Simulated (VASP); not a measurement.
Here is a VASP 6.6.1 calculation.

Contents of INCAR:

```
SYSTEM = SiO2
PREC = Accurate
ENCUT = 520
EDIFF = 1E-6
ISMEAR = -1
SIGMA = 0.1034
LREAL = Auto
LASPH = .True.
NELM = 60
ALGO = Normal
ISIF = 2
LWAVE = .False.
LCHARG = .True.
GGA = PE
LELF = .True.
LVHAR = .True.
NBANDS = 82
```

KPOINTS

```
Automatic mesh
0
Gamma
  2 2 1
  0.5 0.5 0
```

POSCAR

```
SiO2
1.0
    6.7090950721      0.0000000000      0.0000000000
    0.0000000000      6.7090950721      0.0000000000
    0.0000000000      0.0000000000      8.3761616132
Si O
8 16
Direct
    0.4974702198      0.8687576994      0.4696844667
    0.5474201752      0.8595338027      0.9812759566
    0.7877014624      0.6350185762      0.6687710026
    0.2671303627      0.6067550029      0.6536837818
    0.7637255017      0.5707780198      0.1588171362
    0.4534456536      0.3601944784      0.9744078943
    0.2382945811      0.6269221042      0.1842220902
    0.5765633008      0.3565640335      0.4711414586
    0.6723009514      0.7782726201      0.8227510784
    0.7102896812      0.4173670174      0.6226306560
    0.6698176061      0.7959068910      0.1395987869
    0.5440353670      0.1017281754      0.9771881654
    0.6787723159      0.4568718981      1.0015517116
    0.6786863133      0.4489302905      0.3176466886
    0.3496449185      0.4543225230      0.5294091978
    0.3579102657      0.8310742269      0.6274154252
    0.3214536352      0.7712320282      1.0103348515
    0.3839082577      0.7480920968      0.3298416539
    0.3697334698      0.4541072928      0.8031362467
    0.0104137740      0.6030473494      0.1875034261
    0.5703116380      0.1007960079      0.4580487074
    0.7095517277      0.7508932197      0.5089166371
    0.3413469291      0.4034293703      0.1437819679
    0.0311030024      0.6837940066      0.6700439007
```

Potentials or basis: VASP PAW PBE potentials, release 64 (Si, O).

Launch:

```bash
$ cat potpaw_PBE.64/Si/POTCAR potpaw_PBE.64/O/POTCAR > POTCAR
$ mpirun -np 1 vasp_std > vasp.out
```

(1) Predict the pressure.

(2) Estimate the band gap on the k mesh.

(3) Predict the largest force.

Answers

(1) -3.3 GPa.

(2) 4.59 eV.

(3) 6.639 eV/Å.

Caveat: the k points lie up to 0.75 Å⁻¹ apart; the atoms stand as in a frame of molecular dynamics; a shifted mesh leaves out Γ, where band edges can lie; forces of over 1 eV/Å act on the atoms, so gaps and moduli don't describe the material at rest.

The PBE single point behind this (24 atoms in its input) took 1.8 min of wall time on one MPI rank of Intel Xeon 8259CL. The host was shared, so the time is rough.
